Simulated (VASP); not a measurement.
Set up this calculation in VASP 6.6.1, as the native input.

* Task: relaxation of cell and atoms
* Functional: PBE
* Potentials or basis: VASP PAW PBE potentials, release 64 (Zr_sv, In_d, Se)
* Cutoff: 600 eV
* k mesh: 10 × 10 × 4
* Occupations: gaussian, width 0.1 eV
* Spin: no spin polarisation
* Dipole correction: no
* Further INCAR settings: ALGO = Normal; EDIFF = 1e-06; IBRION = 2; EDIFFG = -0.01; NSW = 100; ISIF = 3

The structure of ZrIn2Se3 lies in POSCAR:

```
ZrIn2Se3
1.0
    3.9134235458      0.0000000000      0.0000000000
    0.0000000000      3.9134235458      0.0000000000
    0.0000000000      0.0000000000      9.1912808353
Zr In Se
1 2 3
Direct
    0.5000000000      0.5000000000      0.0000000000
    0.5000000000      0.0000000000      0.6988925941
    0.0000000000      0.5000000000      0.3011074059
    0.5000000000      0.0000000000      0.3668272455
    0.0000000000      0.5000000000      0.6331727545
    0.0000000000      0.0000000000      0.0000000000
```

The cell was generated, and may not be a known phase.

The input as run:

INCAR

```
PREC = Accurate
ENCUT = 600
EDIFF = 1E-6
ISMEAR = 0
SIGMA = 0.1
LREAL = F
LASPH = T
NELM = 80
ALGO = Normal
ISIF = 3
LWAVE = F
LCHARG = F
GGA = PE
IBRION = 2
NSW = 100
EDIFFG = -0.01
```

KPOINTS

```
Automatic mesh
0
Gamma
  10 10 4
```

Potentials or basis: VASP PAW PBE potentials, release 64 (Zr_sv, In_d, Se).

The run is started by

```console
$ cat potpaw_PBE.64/Zr_sv/POTCAR potpaw_PBE.64/In_d/POTCAR potpaw_PBE.64/Se/POTCAR > POTCAR
$ mpirun -np 1 vasp_std > vasp.out
```

Results of the run:

- Relaxed volume: 23.59 Å³/atom
- Relaxed cell: a = 3.915 Å, b = 3.915 Å, c = 9.231 Å, α = 90.00°, β = 90.00°, γ = 90.00°
- Space group after relaxing (to 0.1 Å): P-4m2 (No. 115)
- Energy gained by relaxing: 0.1 meV/atom
- Ionic steps: 5
- Pressure after relaxing: 0.0 GPa
- Largest force after relaxing: 0.010 eV/Å
- Band gap on the k mesh: zero (bands 28 and 29 overlap by 1.18 eV)

Caveat: spin-orbit coupling is left out, which moves the levels of the heavy elements.

Wall time 9 min on 1 thread of Intel(R) Xeon(R) 6975P-C (Granite Rapids) (shared host), peak memory 0.52 GiB.
